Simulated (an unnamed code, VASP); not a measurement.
**Two plane-wave programs on KI2**

```
K I
1.0
     5.91269    0.00000    0.00000
    -2.95634    5.12054    0.00000
     0.00000    0.00000    4.59253
K I
1 2
Direct
  0.00000 0.00000 0.00000
  0.33333 0.66667 0.50000
  0.66667 0.33333 0.50000
```

Alike in both runs: functional PBE; k mesh 6 × 6 × 4; occupations gaussian, width 0.1 eV; no spin polarisation.

The unnamed code relaxed the structure, and its values are those at the end. VASP's run is a single point on that final structure, the one shown.

|  | VASP | unnamed code |
| --- | --- | --- |
| version | VASP 6.6.1 | unnamed code |
| potentials or method | VASP PAW PBE potentials, release 64 (K_sv, I) | scalar-relativistic, plane waves, PAW |
| plane-wave cutoff (eV) | 520 | 420 |
| valence electrons in the cell | 23 | 43 |

```csv
,VASP,unnamed code,unnamed code less VASP
gap on the k mesh at the Fermi level (eV),none,none,-
pressure (GPa),-0.1,-0.1,0.00
```

A gap of «none» marks a metal or a gap that the smearing closes. VASP's potentials hold 23 valence electrons a cell and the unnamed code's 43, so a difference there can come from the potentials and not from the codes.

Spin-orbit coupling is off throughout.

How long it took:

- unnamed code: 33 s of wall time on 1 thread of an Arm Neoverse V2, started by `dft run input.yaml --threads 1 --pin off --max-ram 2560MiB --backend cpu --events-out ev --progress --plain --runs-dir out`.

Each run was timed once on a shared host, so it is rough. The unnamed code's time covers its whole relaxation, of 9 steps. The unnamed code was a development build. These times show the scale of the cost.
